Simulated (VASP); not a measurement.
Here is a VASP 6.6.1 calculation.

The input INCAR:

```
  ALGO = Normal
  AMIX = 0.1
  AMIX_MAG = 0.4
  BMIX = 1E-4
  BMIX_MAG = 1E-4
  EDIFF = 1E-6
  ENCUT = 800
  GGA = PS
  GGA_COMPAT = False
  ISIF = 2
  ISMEAR = -5
  IVDW = 12
  KPAR = 4
  LASPH = True
  LCHARG = False
  LREAL = False
  LWAVE = False
  NBANDS = 41
  NELM = 300
  PREC = Accurate
  SIGMA = 0.1
```

Contents of KPOINTS:

```
k-points
0
Gamma
  4 4 4
```

The input POSCAR:

```
TeCl2F6
1.0
    0.0000000000      5.8498490000      0.0000000000
    5.8498490000      0.0000000000      0.0000000000
    2.9249240000      2.9249240000     -4.1365040000
Te Cl F
1 2 6
Direct
    0.0000000000      0.0000000000      0.0000000000
    0.2500000000      0.7500000000      0.5000000000
    0.7500000000      0.2500000000      0.5000000000
    0.2500000000      0.2500000000      0.5000000000
    0.7500000000      0.7500000000      0.5000000000
    0.2510000000      0.2510000000      0.0000000000
    0.2510000000      0.7490000000      0.0000000000
    0.7490000000      0.7490000000      0.0000000000
    0.7490000000      0.2510000000      0.0000000000
```

Potentials or basis: VASP PAW PBE potentials, release 64 (Te, Cl, F).

Run with:

```bash
$ cat potpaw_PBE.64/Te/POTCAR potpaw_PBE.64/Cl/POTCAR potpaw_PBE.64/F/POTCAR > POTCAR
$ mpirun -np 4 vasp_std > vasp.out
```

(1) Estimate the dispersion energy per atom.

(2) What does it give for the band gap on the k mesh?

(3) Estimate the pressure.

Answers

(1) -0.086 eV.

(2) zero (bands 31 and 32 overlap by 0.33 eV).

(3) -10.8 GPa.

Caveat: three body term missing; the cell stands under tension; the PAW data sets were made with another functional, which shifts forces and pressure a little; spin-orbit coupling is left out, which moves the levels of the heavy elements; tetrahedron occupations give inexact forces and stress in metals.

Time and hardware: the PBEsol+D3(BJ) single point behind this (9 atoms in its input) took 3.7 min (wall time) on 4 MPI ranks of Intel Xeon 6975P-C (Granite Rapids). The host was shared with other jobs, which can slow a run.
